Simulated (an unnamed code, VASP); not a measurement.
**AgO in VASP and in the unnamed code**

The input INCAR:

```
SYSTEM = AgO
PREC = Accurate
ENCUT = 520
EDIFF = 1E-6
ISMEAR = 0
SIGMA = 0.15
LREAL = .FALSE.
LASPH = .TRUE.
NELM = 100
ALGO = Normal
ISIF = 2
LWAVE = .FALSE.
LCHARG = .FALSE.
GGA = PS
NBANDS = 16
```

KPOINTS

```
regular mesh
0
G
  18 18 18
  0 0 0
```

POSCAR

```
AgO
1.0
    0.0000000000      2.1035817591      3.1553726386
    2.1035817591      0.0000000000      3.1553726386
    2.1035817591      2.1035817591      0.0000000000
Ag O
1 1
Direct
    0.0000000000      0.0000000000      0.0000000000
    0.7500000000      0.7500000000      0.7500000000
```

Input for the unnamed code:

```yaml
crystal:
  lattice:
    - [0.0, 2.1035817591, 3.1553726386]
    - [2.1035817591, 0.0, 3.1553726386]
    - [2.1035817591, 2.1035817591, 0.0]
  atoms:
    - { symbol: Ag, position: [0.0, 0.0, 0.0] }
    - { symbol: O, position: [0.75, 0.75, 0.75] }
basis:
  ecutwfc: 420
kpoints:
  mp_grid: { grid: [18, 18, 18] }
hamiltonian:
  xc: pbesol
scf:
  occupations: { method: gaussian, width: 0.15 }
output:
  forces: true
  stress: true
  eigenvalues: true
```

Alike in both runs: task single point; functional PBEsol; k mesh 18 × 18 × 18; occupations gaussian, width 0.15 eV; no spin polarisation.

|  | VASP | unnamed code |
| --- | --- | --- |
| version | VASP 6.6.1 | unnamed code |
| potentials or method | VASP PAW PBE potentials, release 64 (Ag, O) | scalar-relativistic, plane waves, PAW |
| plane-wave cutoff (eV) | 520 | 420 |
| valence electrons in the cell | 17 | 25 |

```tsv
	VASP	unnamed code	unnamed code less VASP
gap on the k mesh at the Fermi level (eV)	none	none	-
pressure (GPa)	-1.9	-1.6	+0.22
traceless stress, the component that is largest in VASP (GPa)	-4.79	-4.77	+0.025
```

VASP's potentials were made for PBE, not for PBEsol. A gap of «none» marks a metal or a gap that the smearing closes. The functional is the same, so the differences come from potentials, cutoffs and numerics. VASP's potentials hold 17 valence electrons a cell and the unnamed code's 25, so a difference there can come from the potentials and not from the codes.

Run times:

|  | VASP | unnamed code |
| --- | --- | --- |
| wall time | not given | 19 s |
| run on | 1 core | 1 thread |
| processor | Intel Xeon Platinum 8488C (Sapphire Rapids) | Arm Neoverse V1 |
| launch command | `mpirun -np 1 vasp_std > vasp.out` | `dft run input.yaml --threads 1 --pin off --max-ram 2560MiB --backend cpu --events-out ev --progress --plain --runs-dir out` |

Each time is that of a single run on a host shared with other jobs, which can slow it. A time includes anything else that the run computed. The unnamed code was a development build. These times show the scale of the cost.
